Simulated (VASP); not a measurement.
Runs of VASP 6.6.1 on Cu. The structure is that of space group Fm-3m (No. 225), or close to it. The cells are those of the table. 

```tsv
cell	gap on the mesh (eV)	pressure (GPa)
a = 2.442 Å, angles 60.0°, 1 atom	none	20.9
a = 2.545 Å, angles 60.0°, 1 atom	none	(a)
a = 2.468 Å, angles 60.0°, 1 atom	none	12.9
a = 2.494 Å, angles 60.0°, 1 atom	none	6.3
```

Alike in all rows: task single point; level PBEsol; potentials or basis VASP PAW PBE potentials, release 64 (Cu); no spin polarisation; k mesh 20 × 20 × 20; cutoff (eV) 600; smearing gaussian 0.1 eV.

Problem. Estimate the missing entries.

Solution. (a) -3.9.

Caveats: the PAW data sets were made with another functional, which shifts forces and pressure a little; the cell stands under pressure (at least some runs); the cell stands under tension (at least some runs).

A gap of «none» marks levels without a gap at the run's occupations.

Timing: 4 timed runs behind this (PBEsol single point) took 16 to 35 s of wall time each, on one MPI rank of Intel Xeon 8481C. Launch command: `mpirun -np 1 vasp_std > vasp.out`. The hosts were shared with other jobs, which can slow a run.
